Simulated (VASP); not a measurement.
Ge3BiSb: single point with PBE

Ge3BiSb:

```
Bi Sb Ge
1.0
     5.75805    0.00000    0.00000
     0.00000    5.75805    0.00000
     0.00000    0.00000    5.75805
Bi Sb Ge
1 1 3
Direct
  0.00000 0.00000 0.00000
  0.50000 0.50000 0.50000
  0.50000 0.50000 0.00000
  0.50000 0.00000 0.50000
  0.00000 0.50000 0.50000
```

- Program: VASP 6.6.1
- Task: single point
- Functional: PBE
- Potentials or basis: VASP PAW PBE potentials, release 64 (Bi_d, Sb, Ge_d)
- Cutoff: 500 eV
- k mesh: 4 × 4 × 4
- Occupations: gaussian, width 0.05 eV
- Spin: no spin polarisation

```yaml
Pressure: -6.0 GPa
Band_gap_on_the_k_mesh: zero (bands 31 and 32 overlap by 0.63 eV)
```

Levels at points of the mesh, in eV from the Fermi level:
| k point | band 28 | band 29 | band 30 | band 31 | band 32 | band 33 | band 34 | band 35 |
| --- | --- | --- | --- | --- | --- | --- | --- | --- |
| (0.00, 0.00, 0.00) | -4.38 | -0.86 | -0.86 | -0.86 | 0.51 | 0.51 | 0.51 | 2.18 |
| (0.50, 0.00, 0.00) | -1.29 | -1.29 | -0.92 | -0.42 | -0.07 | 0.51 | 0.51 | 1.20 |
| (0.50, 0.50, 0.00) | -1.54 | -1.54 | -0.34 | -0.34 | -0.32 | 0.10 | 0.10 | 0.35 |
| (0.50, 0.50, 0.50) | -2.67 | 0.31 | 0.31 | 0.31 | 0.39 | 0.39 | 1.77 | 1.77 |

Wall time 62 s on 1 thread of Intel Xeon 8481C, with other jobs on the host, peak memory 0.29 GiB.

Caveat: the cell stands under tension; spin-orbit coupling is left out, which moves the levels of the heavy elements.
